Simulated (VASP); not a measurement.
# KYSe2 (P1) in VASP: single point with PBE

Aim: the single point of KYSe2 with PBE.

Everything below comes from runs of VASP 6.6.1. Logs are shortened: lines on timing, memory, paths and dates and some standing lists are left out, and cuts for length are marked.

## Step 1: The cell of the first run

The typed cell holds 16 atoms: a = 8.675 Å, b = 8.675 Å, c = 5.893 Å, α = 90.00°, β = 90.00°, γ = 90.00°.

## Step 2: Single point, PBE

The input, INCAR:

```
SYSTEM = KYSe2
PREC = Accurate
ENCUT = 520
EDIFF = 1E-6
ISMEAR = -1
SIGMA = 0.02
LREAL = Auto
LASPH = .True.
NELM = 60
ALGO = Normal
ISIF = 2
LWAVE = .False.
LCHARG = .False.
GGA = PE
NBANDS = 78
```

The input, KPOINTS:

```
regular mesh
0
Gamma
  2 2 2
  0 0 0
```

The input, POSCAR:

```
KYSe2
1.0
    8.6752360000      0.0000000000      0.0000000000
    0.0000000000      8.6752360000      0.0000000000
    0.0000000000      0.0000000000      5.8925540000
K Se Y
4 8 4
Direct
    0.0020573504     -0.0013675709     -0.0058382155
   -0.0058302737      0.5025357235      0.0037486292
    0.4981688106     -0.0048487442      0.0021053689
    0.4994392083      0.5031430845      0.0003850622
   -0.0036048587     -0.0028899502      0.4982900454
    0.2516377652      0.2523534806      0.0083926257
    0.0011516690      0.5032476350      0.4988828274
    0.2514952907      0.7505289770      0.0004067846
    0.5044663915     -0.0002462181      0.4994825673
    0.7513152380      0.2500534856      0.0005296515
    0.5016718854      0.4988959378      0.5050221008
    0.7485591170      0.7510821608     -0.0018535257
    0.2482824675      0.2522453568      0.4983346780
    0.2466379013      0.7485962342      0.4949621166
    0.7499550445      0.2496476177      0.4988205454
    0.7524474262      0.7498985618      0.5004437804
```

Potentials or basis: VASP PAW PBE potentials, release 64 (K_sv, Se, Y_sv).

The run is started by

```
$ cat potpaw_PBE.64/K_sv/POTCAR potpaw_PBE.64/Se/POTCAR potpaw_PBE.64/Y_sv/POTCAR > POTCAR
$ mpirun -np 1 vasp_std > vasp.out
```

OUTCAR:

```text
SYSTEM = KYSe2
   PREC = Accurate
   ENCUT = 520
   EDIFF = 1E-6
   ISMEAR = -1
   LREAL = Auto
   LASPH = .True.
   NELM = 60
   ISIF = 2
   GGA = PE

 ion  position               nearest neighbor table
   1  0.002  0.999  0.994-   5 2.92   5 2.97   8 3.05  12 3.07  10 3.08   6 3.09
   2  0.994  0.503  0.004-   7 2.92   7 2.98  12 3.03  10 3.04   8 3.10   6 3.11
   3  0.498  0.995  0.002-   9 2.93   9 2.96   8 3.01  12 3.03   6 3.09  10 3.12
   4  0.499  0.503  0.000-  11 2.92  11 2.97   8 3.04  12 3.05   6 3.06  10 3.10
   5  0.996  0.997  0.498-   1 2.92   1 2.97  16 3.01  14 3.06  15 3.06  13 3.11
   6  0.252  0.252  0.008-  13 2.89  13 3.01   4 3.06   1 3.09   3 3.09   2 3.11
   7  0.001  0.503  0.499-   2 2.92   2 2.98  14 3.01  16 3.04  13 3.06  15 3.10
   8  0.251  0.751  0.000-  14 2.91  14 2.98   3 3.01   4 3.04   1 3.05   2 3.10
   9  0.504  1.000  0.499-   3 2.93   3 2.96  15 3.04  16 3.05  13 3.12  14 3.12
  10  0.751  0.250  0.001-  15 2.94  15 2.96   2 3.04   1 3.08   4 3.10   3 3.12
  11  0.502  0.499  0.505-   4 2.92   4 2.97  15 3.05  13 3.07  16 3.08  14 3.10
  12  0.749  0.751  0.998-  16 2.93  16 2.96   2 3.03   3 3.03   4 3.05   1 3.07
  13  0.248  0.252  0.498-   6 2.89   6 3.01   7 3.06  11 3.07   5 3.11   9 3.12  14 4.31  15 4.32
                            15 4.35
  14  0.247  0.749  0.495-   8 2.91   8 2.98   7 3.01   5 3.06  11 3.10   9 3.12  16 4.29  13 4.31

  15  0.750  0.250  0.499-  10 2.94  10 2.96   9 3.04  11 3.05   5 3.06   7 3.10  13 4.32  16 4.34
                            16 4.34  13 4.35
  16  0.752  0.750  0.500-  12 2.93  12 2.96   5 3.01   7 3.04   9 3.05  11 3.08  14 4.29  15 4.34
                            15 4.34

  LATTYP: Found a simple tetragonal cell.
 ALAT       =     8.6752360000
 C/A-ratio  =     0.6792384668

  Lattice vectors:

 A1 = (   8.6752360000,   0.0000000000,   0.0000000000)
 A2 = (   0.0000000000,   8.6752360000,   0.0000000000)
 A3 = (   0.0000000000,   0.0000000000,   5.8925540000)

Analysis of symmetry for initial positions (statically):
=====================================================================
 Subroutine PRICEL returns:
 Original cell was already a primitive cell.

 Routine SETGRP: Setting up the symmetry group for a
 simple tetragonal supercell.

 Subroutine GETGRP returns: Found  1 space group operations
 (whereof  1 operations were pure point group operations)
 out of a pool of 16 trial point group operations.

The static configuration has the point symmetry C_1 .

Analysis of symmetry for dynamics (positions and initial velocities):
=====================================================================
 Subroutine PRICEL returns:
 Original cell was already a primitive cell.

 Routine SETGRP: Setting up the symmetry group for a
 simple tetragonal supercell.

 Subroutine GETGRP returns: Found  1 space group operations
 (whereof  1 operations were pure point group operations)
 out of a pool of 16 trial point group operations.

The dynamic configuration has the point symmetry C_1 .

 Subroutine INISYM returns: Found  1 space group operations
 (whereof  1 operations are pure point group operations),
 and found     1 'primitive' translations

----------------------------------------------------------------------------------------

                                     Primitive cell

  volume of cell :     443.4720

  direct lattice vectors                    reciprocal lattice vectors
     8.675236000  0.000000000  0.000000000     0.115270639  0.000000000  0.000000000
     0.000000000  8.675236000  0.000000000     0.000000000  0.115270639  0.000000000
     0.000000000  0.000000000  5.892554000     0.000000000  0.000000000  0.169705700

  length of vectors
     8.675236000  8.675236000  5.892554000     0.115270639  0.115270639  0.169705700

  position of ions in fractional coordinates (direct lattice)
     0.002057350  0.998632429  0.994161785
     0.994169726  0.502535724  0.003748629
     0.498168811  0.995151256  0.002105369
     0.499439208  0.503143085  0.000385062
     0.996395141  0.997110050  0.498290045
     0.251637765  0.252353481  0.008392626
[... 8 lines left out ...]
     0.749955044  0.249647618  0.498820545
     0.752447426  0.749898562  0.500443780

  ion indices of the primitive-cell ions
   primitive index   ion index
                 1           1
                 2           2
                 3           3
                 4           4
                 5           5
                 6           6
[... 8 lines left out ...]
                15          15
                16          16

----------------------------------------------------------------------------------------

 KPOINTS: regular mesh

Automatic generation of k-mesh.
 Grid dimensions read from file:
 generate k-points for:    2    2    2

 Generating k-lattice:

  Cartesian coordinates                     Fractional coordinates (reciprocal lattice)
     0.057635320  0.000000000  0.000000000     0.500000000  0.000000000  0.000000000
     0.000000000  0.057635320  0.000000000     0.000000000  0.500000000  0.000000000
     0.000000000  0.000000000  0.084852850     0.000000000  0.000000000  0.500000000

  Length of vectors
     0.057635320  0.057635320  0.084852850

  Shift w.r.t. Gamma in fractional coordinates (k-lattice)
     0.000000000  0.000000000  0.000000000

 Subroutine IBZKPT returns following result:
 ===========================================

 Found      8 irreducible k-points:

 Following reciprocal coordinates:
            Coordinates               Weight
  0.000000  0.000000  0.000000      1.000000
  0.500000  0.000000  0.000000      1.000000
  0.000000  0.500000  0.000000      1.000000
  0.500000  0.500000  0.000000      1.000000
  0.000000  0.000000  0.500000      1.000000
  0.500000  0.000000  0.500000      1.000000
  0.000000  0.500000  0.500000      1.000000
  0.500000  0.500000  0.500000      1.000000
   k-points           NKPTS =      8   k-points in BZ     NKDIM =      8   number of bands    NBANDS=     78
   number of dos      NEDOS =    301   number of ions     NIONS =     16
   total plane-waves  NPLWV = 235200
   dimension x,y,z NGX =    70 NGY =   70 NGZ =   48
   dimension x,y,z NGXF=   140 NGYF=  140 NGZF=   96
   ions per type =               4   8   4
   NGX,Y,Z   is equivalent  to a cutoff of  13.41, 13.41, 13.54 a.u.
   NGXF,Y,Z  is equivalent  to a cutoff of  26.83, 26.83, 27.08 a.u.
 SYSTEM =  KYSe2
   PREC   = accura    normal or accurate (medium, high low for compatibility)
   ISTART =      0    job   : 0-new  1-cont  2-samecut
   ICHARG =      2    charge: 1-file 2-atom 10-const
   ISPIN  =      1    spin polarized calculation?
   LNONCOLLINEAR =      F non collinear calculations
   LSORBIT =      F    spin-orbit coupling
   LASPH  =      T    aspherical Exc in radial PAW
   ENCUT  =  520.0 eV  38.22 Ry    6.18 a.u.  16.13 16.13 10.96*2*pi/ulx,y,z
   NELM   =     60;   NELMIN=  2; NELMDL= -5     # of ELM steps
   EDIFF  = 0.1E-05   stopping-criterion for ELM
   LREAL  =      T    real-space projection
   EDIFFG = 0.1E-04   stopping-criterion for IOM
   NSW    =      0    number of steps for IOM
   IBRION =     -1    ionic relax: 0-MD 1-quasi-New 2-CG
   NFREE  =      0    steps in history (QN), initial steepest desc. (CG)
   ISIF   =      2    stress and relaxation
   ISYM   =      2    0-nonsym 1-usesym 2-fastsym
   POTIM  = 0.5000    time-step for ionic-motion
   TEBEG  =    0.0;   TEEND  =   0.0 temperature during run
   PSTRESS=    0.0 pullay stress
   NELECT =     128.0000    total number of electrons
   NUPDOWN=      -1.0000    fix difference up-down
   EMIN   =  10.00;   EMAX   =-10.00  energy-range for DOS
   EFERMI =   0.00;   METHOD = LEGACY
   ISMEAR =    -1;   SIGMA  =   0.02  broadening in eV -4-tet -1-fermi 0-gaus
   EFERMI_NEDOS =   21; number of points for ismear=-14 and -15
   IALGO  =     38    algorithm
   IMIX   =      4    mixing-type and parameters
     AMIX     =   0.40;   BMIX     =  1.00
     AMIX_MAG =   1.60;   BMIX_MAG =  1.00
  volume/ion in A,a.u.               =      27.72       187.04
  Fermi-wavevector in a.u.,A,eV,Ry     =   1.081906  2.044505 15.925892  1.170520
  Thomas-Fermi vector in A             =   2.217934
   LORBIT       =      0    0 simple, 1 ext, 2 COOP (PROOUT), +10 PAW based schemes
   GGA     = PE    functional components
   LHFCALC =     F    Hartree Fock is set to
   AEXX    =    0.0000 exact exchange contribution
   IVDW    =     0    specifies the selected vdW correction
   LEPSILON=     F    determine dielectric tensor
   LRPA    =     F    only Hartree local field effects (RPA)
 non-spin polarized calculation
  energy-cutoff  :      520.00
  volume of cell :      443.47
 maximum number of plane-waves:     12040
 NGX is ok and might be reduce to    70
   NGX = 33   NGY = 33   NGZ = 21

 number of electron     128.0000001 magnetization

 Free energy of the ion-electron system (eV)
  ---------------------------------------------------
  ext. energy  EPLUGINS =         0.00000000
  ---------------------------------------------------
  free energy    TOTEN  =       -80.59332753 eV

  energy without entropy =      -80.59060039  energy(sigma->0) =      -80.59196396

 E-fermi :   2.2542     XC(G=0):  -9.0302

 val. band max:        2.1872892712   @ k =   0.0000   0.0000   0.0000
 cond. band min:       2.3075921073   @ k =   0.0000   0.0000   0.0000
 fundamental gap:      0.1203028361
 Fermi energy:         2.2542212236

 k-point     1 :       0.0000    0.0000    0.0000
  band No.  band energies     occupation
      1     -41.5205      2.00000
      2     -41.4848      2.00000
      3     -41.4387      2.00000
      4     -41.3993      2.00000
      5     -26.2422      2.00000
      6     -26.2322      2.00000
[... 68 lines left out ...]
     75       4.7594      0.00000
     76       4.7834      0.00000

 k-point     2 :       0.5000    0.0000    0.0000
  band No.  band energies     occupation
      1     -41.5205      2.00000
      2     -41.4848      2.00000
      3     -41.4387      2.00000
      4     -41.3993      2.00000
      5     -26.2420      2.00000
      6     -26.2321      2.00000
[... 68 lines left out ...]
     75       5.0213      0.00000
     76       5.0313      0.00000

 k-point     3 :       0.0000    0.5000    0.0000
  band No.  band energies     occupation
      1     -41.5205      2.00000
      2     -41.4848      2.00000
      3     -41.4387      2.00000
      4     -41.3993      2.00000
      5     -26.2412      2.00000
      6     -26.2333      2.00000
[... 68 lines left out ...]
     75       5.0265      0.00000
     76       5.0388      0.00000

 k-point     4 :       0.5000    0.5000    0.0000
  band No.  band energies     occupation
      1     -41.5204      2.00000
      2     -41.4848      2.00000
      3     -41.4387      2.00000
      4     -41.3993      2.00000
      5     -26.2410      2.00000
      6     -26.2331      2.00000
[... 68 lines left out ...]
     75       4.4764      0.00000
     76       4.5503      0.00000

 k-point     5 :       0.0000    0.0000    0.5000
  band No.  band energies     occupation
      1     -41.5205      2.00000
      2     -41.4848      2.00000
      3     -41.4387      2.00000
      4     -41.3993      2.00000
      5     -26.2417      2.00000
      6     -26.2317      2.00000
[... 68 lines left out ...]
     75       5.3238      0.00000
     76       5.4063      0.00000

 k-point     6 :       0.5000    0.0000    0.5000
  band No.  band energies     occupation
      1     -41.5205      2.00000
      2     -41.4848      2.00000
      3     -41.4387      2.00000
      4     -41.3993      2.00000
      5     -26.2415      2.00000
      6     -26.2316      2.00000
[... 68 lines left out ...]
     75       5.2848      0.00000
     76       5.3284      0.00000

 k-point     7 :       0.0000    0.5000    0.5000
  band No.  band energies     occupation
      1     -41.5205      2.00000
      2     -41.4848      2.00000
      3     -41.4387      2.00000
      4     -41.3993      2.00000
      5     -26.2407      2.00000
      6     -26.2328      2.00000
[... 68 lines left out ...]
     75       5.2932      0.00000
     76       5.3524      0.00000

 k-point     8 :       0.5000    0.5000    0.5000
  band No.  band energies     occupation
      1     -41.5204      2.00000
      2     -41.4848      2.00000
      3     -41.4387      2.00000
      4     -41.3993      2.00000
      5     -26.2405      2.00000
      6     -26.2326      2.00000
[... 68 lines left out ...]
     75       5.0128      0.00000
     76       5.0249      0.00000
 [bands above 76 left out]

------------------------ aborting loop because EDIFF is reached ----------------------------------------

  FORCE on cell =-STRESS in cart. coord.  units (eV):
  Direction    XX          YY          ZZ          XY          YZ          ZX
  --------------------------------------------------------------------------------------
  -------------------------------------------------------------------------------------
  Total        0.4786401      0.5011761      2.6223321      0.0298669      0.0081963      0.0193509
  in kB        1.7292329      1.8106509      9.4739721      0.1079034      0.0296118      0.0699111
  external PRESSURE =       4.3379520 kB  Pullay stress =       0.0000000 kB

 VOLUME and BASIS-vectors are now :
 -----------------------------------------------------------------------------
  energy-cutoff  :      520.00
  volume of cell :      443.47
      direct lattice vectors                 reciprocal lattice vectors
     8.675236000  0.000000000  0.000000000     0.115270639  0.000000000  0.000000000
     0.000000000  8.675236000  0.000000000     0.000000000  0.115270639  0.000000000
     0.000000000  0.000000000  5.892554000     0.000000000  0.000000000  0.169705700

 POSITION                                       TOTAL-FORCE (eV/Angst)
 -----------------------------------------------------------------------------------
      0.01785      8.66337      5.85815        -0.030717      0.078673      0.171985
      8.62466      4.35962      0.02209         0.170770     -0.063656     -0.198081
      4.32173      8.63317      0.01241         0.053257      0.223846     -0.108814
      4.33275      4.36488      0.00227         0.058317     -0.104501      0.145099
      8.64396      8.65016      2.93620         0.119717      0.040114     -0.111947
      2.18302      2.18923      0.04945        -0.092439     -0.032359      0.026442
[... 8 lines left out ...]
      6.50604      2.16575      2.93933        -0.173466     -0.087698     -0.014137
      6.52766      6.50555      2.94889        -0.115753      0.080030      0.011682
 -----------------------------------------------------------------------------------
    total drift:                                0.008260      0.008301      0.004757

  FREE ENERGIE OF THE ION-ELECTRON SYSTEM (eV)
  ---------------------------------------------------
  free  energy   TOTEN  =       -80.5933275332 eV

  energy  without entropy=      -80.5906003935  energy(sigma->0) =      -80.59196396
```

Run time: 4.9 min. Hardware: 1 thread of AMD EPYC 9R45 (Zen 5), shared host; peak memory 0.6 GiB.

Results:

| Quantity | Value |
| --- | --- |
| Free energy | -80.5933 eV |
| Pressure | 0.4 GPa |
| Largest force | 0.269 eV/Å |
| Band gap on the k mesh | 0.12 eV |

Forces in eV/Å, atoms in the order of the input:
```
K   -0.031  0.079  0.172
K    0.171 -0.064 -0.198
K    0.053  0.224 -0.109
K    0.058 -0.105  0.145
Se   0.120  0.040 -0.112
Se  -0.092 -0.032  0.026
Se   0.072 -0.060  0.183
Se  -0.117 -0.063  0.045
Se  -0.076  0.051  0.098
Se  -0.052 -0.032  0.009
Se  -0.065 -0.038 -0.174
Se   0.043  0.008  0.014
Y    0.132 -0.015 -0.082
Y    0.073  0.014 -0.014
Y   -0.173 -0.088 -0.014
Y   -0.116  0.080  0.012
```

Caveat: the k points lie up to 0.53 Å⁻¹ apart; the atoms stand as in a frame of molecular dynamics; semilocal functionals underestimate gaps, and a narrow one can read as zero. A k mesh can miss the band edges.
